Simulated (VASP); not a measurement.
# TaN in VASP: a series of runs

TaN is run at these levels: PBE; tasks: electric field gradients.

All numbers are computed with VASP 6.6.1; they aren't measurements. Logs are shortened: lines on timing, memory, paths and dates and some standing lists are left out, and cuts for length are marked.

## (1) The cell of the first run

Symmetry: P6/mmm, No. 191, hexagonal system. Conventional cell: a = 5.115 Å, b = 5.115 Å, c = 2.869 Å, α = 90.00°, β = 90.00°, γ = 120.00°. Within 3.4 Å of Ta (site symmetry 6/mmm) lie 6 N at 2.56 Å and 14 Ta at 2.87 to 3.28 Å. Ta (site symmetry -6m2) has 6 N at 2.06 Å within 2.7 Å. Within 2.7 Å of N (site symmetry mmm) lie 6 Ta at 2.06 to 2.56 Å and 4 N at 2.56 Å.

## (2) Electric field gradients, PBE (10.83 Å³/atom)

Input file INCAR:

```
SYSTEM = TaN
PREC = Accurate ; ENCUT = 520
EDIFF = 1E-8 ; ISMEAR = -1
SIGMA = 0.03 ; LREAL = .False.
LASPH = .True. ; NELM = 60
ALGO = Normal ; ISIF = 2
LWAVE = .False. ; LCHARG = .False.
GGA = PE ; LEFG = .True.
NBANDS = 33
```

Input file KPOINTS:

```
regular mesh
0
Gamma
  5 5 8
  0 0 0
```

Input file POSCAR:

```
TaN
1.0
    5.1149231080      0.0000000000      0.0000000000
   -2.5574615540      4.4296533499      0.0000000000
    0.0000000000      0.0000000000      2.8686978849
Ta N
3 3
Direct
    0.0000000000      0.0000000000      0.0000000000
    0.3333333333      0.6666666667      0.5000000000
    0.6666666667      0.3333333333      0.5000000000
    0.5000000000      0.0000000000      0.0000000000
    0.5000000000      0.5000000000      0.0000000000
    0.0000000000      0.5000000000      0.0000000000
```

Potentials or basis: VASP PAW PBE potentials, release 64 (Ta_pv, N).

Command:

```console
$ cat potpaw_PBE.64/Ta_pv/POTCAR potpaw_PBE.64/N/POTCAR > POTCAR
$ mpirun -np 1 vasp_std > vasp.out
```

OUTCAR:

```text
SYSTEM = TaN
   PREC = Accurate
   ENCUT = 520
   EDIFF = 1E-8
   ISMEAR = -1
   LREAL = .False.
   LASPH = .True.
   NELM = 60
   ISIF = 2
   GGA = PE

 ion  position               nearest neighbor table
   1  0.000  0.000  0.000-   5 2.56   6 2.56   6 2.56   5 2.56   4 2.56   4 2.56   3 3.28   3 3.28
                             2 3.28   2 3.28   2 3.28   3 3.28   2 3.28   3 3.28   2 3.28   3 3.28
   2  0.333  0.667  0.500-   4 2.06   4 2.06   6 2.06   6 2.06   5 2.06   5 2.06   3 2.95   3 2.95
                             3 2.95   1 3.28   1 3.28   1 3.28   1 3.28   1 3.28   1 3.28
   3  0.667  0.333  0.500-   4 2.06   4 2.06   6 2.06   6 2.06   5 2.06   5 2.06   2 2.95   2 2.95
                             2 2.95   1 3.28   1 3.28   1 3.28   1 3.28   1 3.28   1 3.28
   4  0.500  0.000  0.000-   2 2.06   3 2.06   2 2.06   3 2.06   1 2.56   1 2.56
   5  0.500  0.500  0.000-   2 2.06   3 2.06   2 2.06   3 2.06   1 2.56   1 2.56
   6  0.000  0.500  0.000-   2 2.06   3 2.06   2 2.06   3 2.06   1 2.56   1 2.56

  LATTYP: Found a hexagonal cell.
 ALAT       =     5.1149231080
 C/A-ratio  =     0.5608486822

  Lattice vectors:

 A1 = (   5.1149231080,   0.0000000000,   0.0000000000)
 A2 = (  -2.5574615540,   4.4296533499,   0.0000000000)
 A3 = (   0.0000000000,   0.0000000000,   2.8686978849)

Analysis of symmetry for initial positions (statically):
=====================================================================
 Subroutine PRICEL returns:
 Original cell was already a primitive cell.

 Routine SETGRP: Setting up the symmetry group for a
 hexagonal supercell.

 Subroutine GETGRP returns: Found 24 space group operations
 (whereof 24 operations were pure point group operations)
 out of a pool of 24 trial point group operations.

The static configuration has the point symmetry D_6h.

Analysis of symmetry for dynamics (positions and initial velocities):
=====================================================================
 Subroutine PRICEL returns:
 Original cell was already a primitive cell.

 Routine SETGRP: Setting up the symmetry group for a
 hexagonal supercell.

 Subroutine GETGRP returns: Found 24 space group operations
 (whereof 24 operations were pure point group operations)
 out of a pool of 24 trial point group operations.

The dynamic configuration has the point symmetry D_6h.

 Subroutine INISYM returns: Found 24 space group operations
 (whereof 24 operations are pure point group operations),
[... 164 lines left out ...]
      5     -26.8443      2.00000
      6     -26.7372      2.00000
[... 853 lines left out ...]
     32      12.8767      0.00000
     33      14.3961      0.00000

 [... further k-points ...]

------------------------ aborting loop because EDIFF is reached ----------------------------------------

  FORCE on cell =-STRESS in cart. coord.  units (eV):
  Direction    XX          YY          ZZ          XY          YZ          ZX
  --------------------------------------------------------------------------------------
  -------------------------------------------------------------------------------------
  Total        9.9156628      9.9156628     12.6668240      0.0000000     -0.0000000      0.0000000
  in kB      244.4210862    244.4210862    312.2372072      0.0000000     -0.0000000      0.0000000
  external PRESSURE =     267.0264599 kB  Pullay stress =       0.0000000 kB

 VOLUME and BASIS-vectors are now :
 -----------------------------------------------------------------------------
  energy-cutoff  :      520.00
  volume of cell :       65.00
      direct lattice vectors                 reciprocal lattice vectors
     5.114923108  0.000000000  0.000000000     0.195506360  0.112875650  0.000000000
    -2.557461554  4.429653350  0.000000000     0.000000000  0.225751299  0.000000000
     0.000000000  0.000000000  2.868697885     0.000000000  0.000000000  0.348590211

 POSITION                                       TOTAL-FORCE (eV/Angst)
 -----------------------------------------------------------------------------------
      0.00000      0.00000      0.00000         0.000000      0.000000     -0.000000
     -0.00000      2.95310      1.43435        -0.000000      0.000000      0.000000
      2.55746      1.47655      1.43435        -0.000000      0.000000     -0.000000
      2.55746      0.00000      0.00000         0.000000      0.000000     -0.000000
      1.27873      2.21483      0.00000         0.000000      0.000000     -0.000000
     -1.27873      2.21483      0.00000         0.000000      0.000000     -0.000000
 -----------------------------------------------------------------------------------
    total drift:                               -0.000000      0.000000     -0.000000

  FREE ENERGIE OF THE ION-ELECTRON SYSTEM (eV)
  ---------------------------------------------------
  free  energy   TOTEN  =       -64.4053122727 eV

  energy  without entropy=      -64.4018822191  energy(sigma->0) =      -64.40359725

 Electric field gradients (V/A^2)
---------------------------------------------------------------------
 ion       V_xx      V_yy      V_zz      V_xy      V_xz      V_yz
---------------------------------------------------------------------
   1     173.278   173.277  -346.555    -0.001     0.000    -0.000
   2     195.927   195.927  -391.854     0.000     0.000    -0.000
   3     195.927   195.927  -391.854     0.000     0.000    -0.000
   4      34.384   -29.469    -4.915     0.000     0.000     0.000
   5     -13.506    18.422    -4.916    27.651     0.000    -0.000
   6     -13.506    18.421    -4.915   -27.649    -0.000    -0.000
---------------------------------------------------------------------

 Electric field gradients after diagonalization (V/A^2)
 (convention: |V_zz| > |V_xx| > |V_yy|)
----------------------------------------------------------------------
 ion       V_xx      V_yy      V_zz     asymmetry (V_yy - V_xx)/ V_zz
----------------------------------------------------------------------
   1     173.278   173.277  -346.555       0.000
   2     195.927   195.927  -391.854       0.000
   3     195.927   195.927  -391.854       0.000
   4     -29.469    -4.915    34.384       0.714
   5     -29.471    -4.916    34.387       0.714
   6     -29.469    -4.915    34.384       0.714
----------------------------------------------------------------------

           NMR quadrupolar parameters

 Cq : quadrupolar parameter    Cq=e*Q*V_zz/h
 eta: asymmetry parameters     (V_yy - V_xx)/ V_zz
 Q  : nuclear electric quadrupole moment in mb (millibarn)
----------------------------------------------------------------------
 ion       Cq(MHz)       eta       Q (mb)
----------------------------------------------------------------------
   1      -0.838       0.000       1.000
   2      -0.947       0.000       1.000
   3      -0.947       0.000       1.000
   4       0.083       0.714       1.000
   5       0.083       0.714       1.000
   6       0.083       0.714       1.000
----------------------------------------------------------------------
```

stdout:

```text
POSCAR found type information on POSCAR TaN
 POSCAR found :  2 types and       6 ions
 scaLAPACK will be used
 LDA part: xc-table for (Slater+PW92), standard interpolation
 POSCAR, INCAR and KPOINTS ok, starting setup
 FFT: planning ... GRIDC
 FFT: planning ... GRID_SOFT
 FFT: planning ... GRID
 WAVECAR not read
 entering main loop
ion   1

ion   2

ion   3

ion   4

ion   5

ion   6
```

It took 59 s on 1 thread of Intel Xeon Platinum 8259CL at 2.50GHz (Skylake/Cascade Lake), shared host; peak memory 0.21 GiB.

What came out:

```yaml
Free_energy: -64.4053 eV
Pressure: 26.7 GPa
Band_gap_on_the_k_mesh: zero (bands 24 and 25 overlap by 2.28 eV)
Largest_electric_field_gradient_by_atom: Ta -346.6, -391.9 (each value once); N +34.4 V/Å²
```

Levels at points of the mesh, in eV from the Fermi level:
```
           k point  band 21  band 22  band 23  band 24  band 25  band 26  band 27  band 28
(0.00, 0.00, 0.00)    -3.13    -2.68    -2.19    -1.36    -1.36     0.82     0.82     1.37
(0.00, 0.00, 0.50)    -3.27    -3.27    -2.07     0.92     0.92     1.52     1.95     2.67
```

Electric field gradients, principal values (V/Å²):
| atom | least | middle | greatest (by size) |
| --- | --- | --- | --- |
| 1 Ta | 173.277 | 173.278 | -346.555 |
| 2 Ta | 195.927 | 195.927 | -391.854 |
| 3 Ta | 195.927 | 195.927 | -391.854 |
| 4 N | -4.915 | -29.469 | 34.384 |
| 5 N | -4.916 | -29.471 | 34.387 |
| 6 N | -4.915 | -29.469 | 34.384 |

Caveat: the stress differs along the axes, from 24 to 31 GPa; without QUAD_EFG the Cq values of the log hold for a quadrupole moment of 1 mb, not for the nuclei; spin-orbit coupling is left out, which moves the levels of the heavy elements.

[end of part 1 of 4]
